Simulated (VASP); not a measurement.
Input of a VASP 6.6.1 run:

The input INCAR:

```
SYSTEM = AgGeI4
PREC = Accurate
ENCUT = 410
EDIFF = 1E-6
ISMEAR = -1
SIGMA = 0.1
LREAL = .FALSE.
LASPH = .TRUE.
NELM = 120
ALGO = Normal
ISIF = 2
LWAVE = .FALSE.
LCHARG = .TRUE.
GGA = PE
LELF = .TRUE.
LVHAR = .TRUE.
NBANDS = 36
GGA_COMPAT = .FALSE.
```

File KPOINTS:

```
regular mesh
0
G
  3 3 3
  0 0 0
```

File POSCAR:

```
AgGeI4
1.0
    0.0000000000      6.1655800000      0.0000000000
    6.1655800000      0.0000000000      0.0000000000
    3.0827900000      3.0827900000     -5.7888540000
I Ge Ag
4 1 1
Direct
    0.6384553558      0.6237295717      0.2483631475
    0.3723274723      0.8852876480      0.7538379790
    0.1154966529      0.1256317902      0.2491924999
    0.8712565421      0.3633815328      0.7495239991
    0.7497682609      0.2501002654      0.5033329567
    0.5011086267      0.5012435694     -0.0012625988
```

Potentials or basis: VASP PAW PBE potentials, release 64 (I, Ge_d, Ag).

Run with:

```sh
$ cat potpaw_PBE.64/I/POTCAR potpaw_PBE.64/Ge_d/POTCAR potpaw_PBE.64/Ag/POTCAR > POTCAR
$ mpirun -np 1 vasp_std > vasp.out
```

Question: What does it give for the band gap on the k mesh?

Answer: Zero (an odd number of electrons rules out a gap without spin polarisation).

Question: What does it give for the pressure?

Answer: 6.3 GPa.

Forces on the atoms (eV/Å):
```
I    1.266 -0.064  0.064
I   -0.021 -1.224 -0.038
I   -1.173  0.020  0.016
I    0.228  1.492 -0.229
Ge  -0.312 -0.182  0.236
Ag   0.012 -0.043 -0.050
```

Caveat: the k points lie up to 0.38 Å⁻¹ apart, too coarse for converged energies and pressures of a metal; spin-orbit coupling is left out, which moves the levels of the heavy elements; an odd number of electrons without spin polarisation forces a metal; a magnetic or distorted state may lie lower.

Time and hardware: the PBE single point behind this (6 atoms in its input) took 2.1 min on one MPI rank of Intel Xeon (Emerald Rapids). The host was shared with other jobs, which can slow a run.
